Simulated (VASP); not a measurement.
Crystal: Na.

```
CELL_PARAMETERS angstrom
-2.14100 2.14100 2.14100
2.14100 -2.14100 2.14100
2.14100 2.14100 -2.14100
ATOMIC_POSITIONS crystal
Na 0.00000 0.00000 0.00000
```

- Program: VASP 6.6.1
- Task: relaxation of volume and atoms at fixed shape
- Functional: PBE
- Potentials or basis: VASP PAW PBE potentials, release 64 (Na_pv)
- Cutoff: 500 eV
- k mesh: 7 × 7 × 7
- Occupations: methfessel-paxton, width 0.1 eV
- Spin: no spin polarisation

At the start: pressure -0.4 GPa; volume 39.26 Å³/atom.

Where does the relaxation end?

Over 3 steps the energy falls by 3.3 meV/atom and the volume is 36.82 Å³/atom (-6.2 %); space group Im-3m (No. 229, to 0.1 Å) before and after.

Step by step:
| step | energy change (eV) | largest force (eV/Å) | pressure (GPa) | volume (Å³) |
| --- | --- | --- | --- | --- |
| 1 | 0.0000 | 0.0000 | -0.45 | 39.26 |
| 2 | -0.0015 | 0.0000 | -0.34 | 38.64 |
| 3 | -0.0033 | 0.0000 | 0.01 | 36.82 |

Final structure:
```yaml
crystal:
  lattice:
    - [-2.09585, 2.09585, 2.09585]
    - [2.09585, -2.09585, 2.09585]
    - [2.09585, 2.09585, -2.09585]
  atoms:
    - { symbol: Na, position: [0.00000, 0.00000, 0.00000] }
```

The PBE cell relaxation behind this needed 25 s (wall time) on one MPI rank of Intel Xeon 8259CL. Launch command: `mpirun -np 1 vasp_std > vasp.out`. The host was shared with other jobs, which can slow a run.
